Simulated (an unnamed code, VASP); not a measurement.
**AgI in VASP and in the unnamed code**

```
Ag I
1.0
     4.55785    0.00000    0.00000
    -2.27893    3.94722    0.00000
     0.00000    0.00000    7.78148
Ag I
2 2
Cartesian
  0.0000 2.6315 0.0475
  2.2789 1.3157 3.9383
  0.0000 2.6315 2.8705
  2.2789 1.3157 6.7613
```

Change from the starting cell: epitaxial_xy strain -2.0%.

Alike in both runs: task single point; functional HSE06; k mesh 6 × 6 × 2; no spin polarisation.

|  | VASP | unnamed code |
| --- | --- | --- |
| version | VASP 6.6.1 | unnamed code |
| potentials or method | VASP PAW PBE potentials, release 64 (Ag, I) | plane waves, PAW |
| plane-wave cutoff (eV) | 400 | 420 |
| occupations | gaussian, width 0.01 eV | fixed |
| valence electrons in the cell | 36 | 72 |

The unnamed code gave:

- gap on the k mesh at the Fermi level (eV): 2.49
- pressure (GPa): 0.9
- traceless stress, the component that is largest in VASP (GPa): -0.45
- rms of the force components (eV/Å): 0.006

Q: Estimate VASP's values.

A: gap on the k mesh at the Fermi level (eV): 2.46; pressure (GPa): 0.7; traceless stress, the component that is largest in VASP (GPa): -0.46; rms of the force components (eV/Å): 0.006.

Atom by atom the forces differ by 0.000 eV/Å (rms over components). VASP's potentials hold 36 valence electrons a cell and the unnamed code's 72, so a difference there can come from the potentials and not from the codes. The unnamed code's warnings: stress exchange threshold loose, stress scf threshold loose.

Spin-orbit coupling is off throughout.

Cost of the runs:

- unnamed code: 189 s of wall time on 4 threads of an Intel Xeon at 2.5 GHz (Skylake/Cascade Lake), started by `dft run input.yaml --threads 4 --pin off --max-ram 4608MiB --backend cpu --events-out ev --progress --plain --runs-dir out`.

Each run was timed once on a shared host, so it is rough. A run may also have computed things that aren't shown. The unnamed code was a development build.
